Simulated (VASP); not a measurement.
Crystal: HgTe.

```
Hg Te
1.0
     0.00000    3.18000    3.18000
     3.18000    0.00000    3.18000
     3.18000    3.18000    0.00000
Hg Te
1 1
Direct
  0.00000 0.00000 0.00000
  0.50000 0.50000 0.50000
```

```yaml
Program: VASP 6.6.1
Task: relaxation of cell and atoms
Functional: r2SCAN
Potentials_or_basis: VASP PAW PBE potentials, release 64 (Hg, Te)
Cutoff: 600 eV
k_mesh: 9 × 9 × 9
Occupations: fermi-dirac, width 0.1 eV
Spin: no spin polarisation
```

At the start: pressure -4.7 GPa; volume 32.16 Å³/atom.

Question: How do energy, volume and symmetry change on relaxing?

Answer: Over 3 steps the energy falls by 63.7 meV/atom and the volume is 28.37 Å³/atom (-11.8 %); space group Fm-3m (No. 225, to 0.1 Å) before and after.

The path:
```
step  energy change (eV)  largest force (eV/Å)  pressure (GPa)  volume (Å³)
   1              0.0000                0.0000           -4.73        64.31
   2             -0.1252                0.0000            0.86        55.88
   3             -0.1275                0.0000            0.01        56.75
```

Final structure:
```
CELL_PARAMETERS angstrom
0.00000 3.05001 3.05001
3.05001 0.00000 3.05001
3.05001 3.05001 0.00000
ATOMIC_POSITIONS crystal
Hg 0.00000 0.00000 0.00000
Te 0.50000 0.50000 0.50000
```

Caveat: the PAW data sets were made with another functional, which shifts forces and pressure a little.

Run time: the r2SCAN cell relaxation behind this (2 atoms in its input) took 2.6 min on one MPI rank of Intel Xeon 6975P-C (Granite Rapids). Command: `mpirun -np 1 vasp_std > vasp.out`. The host was shared with other jobs, which can slow a run.
